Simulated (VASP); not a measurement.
# NaOs (F-43m) in VASP: relaxation of cell and atoms with PBE

Aim: the relaxation of cell and atoms of NaOs with PBE.

Program: VASP 6.6.1. These are calculated values, not measurements. Logs are shortened: lines on timing, memory, paths and dates and some standing lists are left out, and cuts for length are marked.

**1. The cell of the first run**

It takes space group F-43m (No. 216, cubic). Conventional cell: a = 5.490 Å, b = 5.490 Å, c = 5.490 Å, α = 90.00°, β = 90.00°, γ = 90.00°. Na (site symmetry -43m) has 4 Os at 2.38 Å within 3.1 Å. Os (site symmetry -43m) has 4 Na at 2.38 Å within 3.1 Å.

The cell was generated, and may not be a known phase.

**2. Relaxation of cell and atoms, PBE**

File INCAR:

```
ALGO = Normal ; EDIFF = 1E-7
EDIFFG = -0.08 ; ENCUT = 600
GGA = PE ; GGA_COMPAT = False
IBRION = 2 ; ISIF = 3
ISMEAR = 0 ; LASPH = True
LCHARG = False ; LREAL = False
LWAVE = False ; NELM = 120
NELMIN = 4 ; NSW = 36
PREC = Accurate ; SIGMA = 0.2
```

File KPOINTS:

```
k-points
0
Gamma
  6 6 6
```

File POSCAR:

```
NaOs
1.0
    0.0000000000      2.7452457400      2.7452457400
    2.7452457400      0.0000000000      2.7452457400
    2.7452457400      2.7452457400      0.0000000000
Na Os
1 1
Direct
    0.7500000000      0.7500000000      0.7500000000
    0.5000000000      0.5000000000      0.5000000000
```

Potentials or basis: VASP PAW PBE potentials, release 64 (Na_pv, Os).

Run with:

```
cat potpaw_PBE.64/Na_pv/POTCAR potpaw_PBE.64/Os/POTCAR > POTCAR
mpirun -np 1 vasp_std > vasp.out
```

OUTCAR:

```text
EDIFF = 1E-7
   EDIFFG = -0.08
   ENCUT = 600
   GGA = PE
   IBRION = 2
   ISIF = 3
   ISMEAR = 0
   LASPH = True
   LREAL = False
   NELM = 120
   NELMIN = 4
   NSW = 36
   PREC = Accurate

 ion  position               nearest neighbor table
   1  0.750  0.750  0.750-   2 2.38   2 2.38   2 2.38   2 2.38
   2  0.500  0.500  0.500-   1 2.38   1 2.38   1 2.38   1 2.38

  LATTYP: Found a face centered cubic cell.
 ALAT       =     5.4904914800

  Lattice vectors:

 A1 = (   0.0000000000,   2.7452457400,   2.7452457400)
 A2 = (   2.7452457400,   0.0000000000,   2.7452457400)
 A3 = (   2.7452457400,   2.7452457400,   0.0000000000)

Analysis of symmetry for initial positions (statically):
=====================================================================
 Subroutine PRICEL returns:
 Original cell was already a primitive cell.

 Routine SETGRP: Setting up the symmetry group for a
 face centered cubic supercell.

 Subroutine GETGRP returns: Found 24 space group operations
 (whereof 24 operations were pure point group operations)
 out of a pool of 48 trial point group operations.

The static configuration has the point symmetry T_d .

Analysis of symmetry for dynamics (positions and initial velocities):
=====================================================================
 Subroutine PRICEL returns:
 Original cell was already a primitive cell.

 Routine SETGRP: Setting up the symmetry group for a
 face centered cubic supercell.

 Subroutine GETGRP returns: Found 24 space group operations
 (whereof 24 operations were pure point group operations)
 out of a pool of 48 trial point group operations.

The dynamic configuration has the point symmetry T_d .

 Subroutine INISYM returns: Found 24 space group operations
 (whereof 24 operations are pure point group operations),
 and found     1 'primitive' translations

----------------------------------------------------------------------------------------

                                     Primitive cell

  volume of cell :      41.3784

  direct lattice vectors                    reciprocal lattice vectors
     0.000000000  2.745245740  2.745245740    -0.182133057  0.182133057  0.182133057
     2.745245740  0.000000000  2.745245740     0.182133057 -0.182133057  0.182133057
     2.745245740  2.745245740  0.000000000     0.182133057  0.182133057 -0.182133057

  length of vectors
     3.882363758  3.882363758  3.882363758     0.315463709  0.315463709  0.315463709

  position of ions in fractional coordinates (direct lattice)
     0.750000000  0.750000000  0.750000000
     0.500000000  0.500000000  0.500000000

[... 81 lines left out ...]
   EFERMI =   0.00;   METHOD = LEGACY
   ISMEAR =     0;   SIGMA  =   0.20  broadening in eV -4-tet -1-fermi 0-gaus
   EFERMI_NEDOS =   21; number of points for ismear=-14 and -15
   IALGO  =     38    algorithm
   IMIX   =      4    mixing-type and parameters
     AMIX     =   0.40;   BMIX     =  1.00
     AMIX_MAG =   1.60;   BMIX_MAG =  1.00
  volume/ion in A,a.u.               =      20.69       139.62
  Fermi-wavevector in a.u.,A,eV,Ry     =   1.167295  2.205868 18.539000  1.362578
  Thomas-Fermi vector in A             =   2.303797
   LORBIT       =      0    0 simple, 1 ext, 2 COOP (PROOUT), +10 PAW based schemes
   GGA     = PE    functional components
   LHFCALC =     F    Hartree Fock is set to
   AEXX    =    0.0000 exact exchange contribution
   IVDW    =     0    specifies the selected vdW correction
   LEPSILON=     F    determine dielectric tensor
   LRPA    =     F    only Hartree local field effects (RPA)
 conjugate gradient relaxation of ions
 non-spin polarized calculation
 Gauss-broadening in eV      SIGMA  =   0.20
  energy-cutoff  :      600.00
  volume of cell :       41.38
 maximum number of plane-waves:      1411
   NGX = 15   NGY = 15   NGZ = 15

--------------------------------------- Ionic step        1  -------------------------------------------

 number of electron      14.9999993 magnetization

 Free energy of the ion-electron system (eV)
  ---------------------------------------------------
  ext. energy  EPLUGINS =         0.00000000
  ---------------------------------------------------
  free energy    TOTEN  =        -4.33167662 eV

  energy without entropy =       -4.21676457  energy(sigma->0) =       -4.27422060

------------------------ aborting loop because EDIFF is reached ----------------------------------------

  FORCE on cell =-STRESS in cart. coord.  units (eV):
  Direction    XX          YY          ZZ          XY          YZ          ZX
  --------------------------------------------------------------------------------------
  -------------------------------------------------------------------------------------
  Total        4.1264568      4.1264568      4.1264568      0.0000000      0.0000000     -0.0000000
  in kB      159.7769807    159.7769807    159.7769807      0.0000000      0.0000000     -0.0000000
  external PRESSURE =     159.7769807 kB  Pullay stress =       0.0000000 kB
[... 59 lines left out ...]
--------------------------------------- Ionic step        3  -------------------------------------------

 number of electron      14.9999999 magnetization

 E-fermi :   0.0526     XC(G=0):  -8.2820

 val. band max:        0.0515047373   @ k =   0.3333   0.0000   0.0000
 cond. band min:       0.0601845386   @ k =  -0.3333   0.3333   0.0000
 fundamental gap:      0.0086798014
 Fermi energy:         0.0526384070

 k-point     1 :       0.0000    0.0000    0.0000
  band No.  band energies     occupation
      1     -22.7423      2.00000
      2     -22.7423      2.00000
      3     -22.7423      2.00000
      4      -3.5622      2.00000
      5      -0.3834      1.99795
      6      -0.3834      1.99795
      7      -0.3834      1.99795
      8      -0.0783      1.64544
      9      -0.0783      1.64544
     10       8.0636      0.00000
     11       8.0636      0.00000
[... 243 lines left out ...]
--------------------------------------- Ionic step        4  -------------------------------------------

 number of electron      14.9999992 magnetization

 Free energy of the ion-electron system (eV)
  ---------------------------------------------------
  ext. energy  EPLUGINS =         0.00000000
  ---------------------------------------------------
  free energy    TOTEN  =        -5.08247017 eV

  energy without entropy =       -4.82108486  energy(sigma->0) =       -4.95177751

 E-fermi :  -0.6249     XC(G=0):  -7.6231

 val. band max:       -0.6273126497   @ k =  -0.3333   0.3333   0.1667
 cond. band min:      -0.6173909222   @ k =  -0.3333   0.3333   0.0000
 fundamental gap:      0.0099217274
 Fermi energy:        -0.6249097667

 k-point     1 :       0.0000    0.0000    0.0000
  band No.  band energies     occupation
      1     -23.4383      2.00000
      2     -23.4383      2.00000
      3     -23.4383      2.00000
      4      -3.7855      2.00000
      5      -0.9612      1.98258
      6      -0.9612      1.98258
      7      -0.9612      1.98258
      8      -0.7034      1.42118
      9      -0.7034      1.42118
     10       6.6663      0.00000
     11       6.6663      0.00000
[... 237 lines left out ...]
  FREE ENERGIE OF THE ION-ELECTRON SYSTEM (eV)
  ---------------------------------------------------
  free  energy   TOTEN  =        -5.0824701693 eV

  energy  without entropy=       -4.8210848565  energy(sigma->0) =       -4.95177751

 reached required accuracy - stopping structural energy minimisation
```

OSZICAR:

```text
N       E                     dE             d eps       ncg     rms          rms(c)
DAV:   1     0.999528744534E+02    0.99953E+02   -0.82850E+03   352   0.156E+03
DAV:   2     0.443527760133E+01   -0.95518E+02   -0.87647E+02   380   0.355E+02
DAV:   3    -0.400018879067E+01   -0.84355E+01   -0.73842E+01   419   0.101E+02
[... 41 lines left out ...]
DAV:   6    -0.508244460898E+01    0.14390E-03   -0.18527E-03   380   0.634E-01    0.383E-02
DAV:   7    -0.508251910562E+01   -0.74497E-04   -0.11386E-04   392   0.112E-01    0.525E-02
DAV:   8    -0.508246888205E+01    0.50224E-04   -0.10087E-04   352   0.151E-01    0.485E-03
DAV:   9    -0.508247012370E+01   -0.12417E-05   -0.40021E-06   355   0.246E-02    0.169E-03
DAV:  10    -0.508247016934E+01   -0.45641E-07   -0.18221E-07   357   0.388E-03
   4 F= -.50824702E+01 E0= -.49517775E+01  d E =-.750794E+00
```

It took 21 s on 1 thread of Intel Xeon (Emerald Rapids), shared host; peak memory 0.19 GiB.

What came out:

- Free energy: -5.0825 eV
- Relaxed volume: 35.02 Å³/atom
- Relaxed cell: a = 4.627 Å, b = 4.627 Å, c = 4.627 Å, α = 60.00°, β = 60.00°, γ = 60.00°
- Space group after relaxing (to 0.1 Å): F-43m (No. 216)
- Energy gained by relaxing: 375.4 meV/atom
- Ionic steps: 4
- Pressure after relaxing: -0.3 GPa
- Band gap on the k mesh: zero (an odd number of electrons rules out a gap without spin polarisation)

Step by step:
```tsv
step	energy change (eV)	largest force (eV/Å)	pressure (GPa)	volume (Å³)
1	0.0000	0.0000	15.98	41.38
2	-0.6647	0.0000	2.84	55.00
3	-0.7244	0.0000	1.33	59.75
4	-0.7508	0.0000	-0.27	70.04
```

Final structure:
```
Na Os
1.0
     0.00000    3.27164    3.27164
     3.27164    0.00000    3.27164
     3.27164    3.27164    0.00000
Na Os
1 1
Direct
  0.75000 0.75000 0.75000
  0.50000 0.50000 0.50000
```

Levels at points of the mesh, in eV from the Fermi level:
```csv
k point,band 6,band 7,band 8,band 9,band 10,band 11
"(0.00, 0.00, 0.00)",-0.34,-0.34,-0.08,-0.08,7.29,7.29
"(0.50, 0.00, 0.00)",-0.32,0.09,0.09,0.19,1.04,6.45
"(0.50, 0.50, 0.00)",0.11,0.11,0.13,0.22,1.68,4.53
```

Caveat: the volume moved by over 15 % at a fixed basis, so the end points are rough; spin-orbit coupling is left out, which moves the levels of the heavy elements.
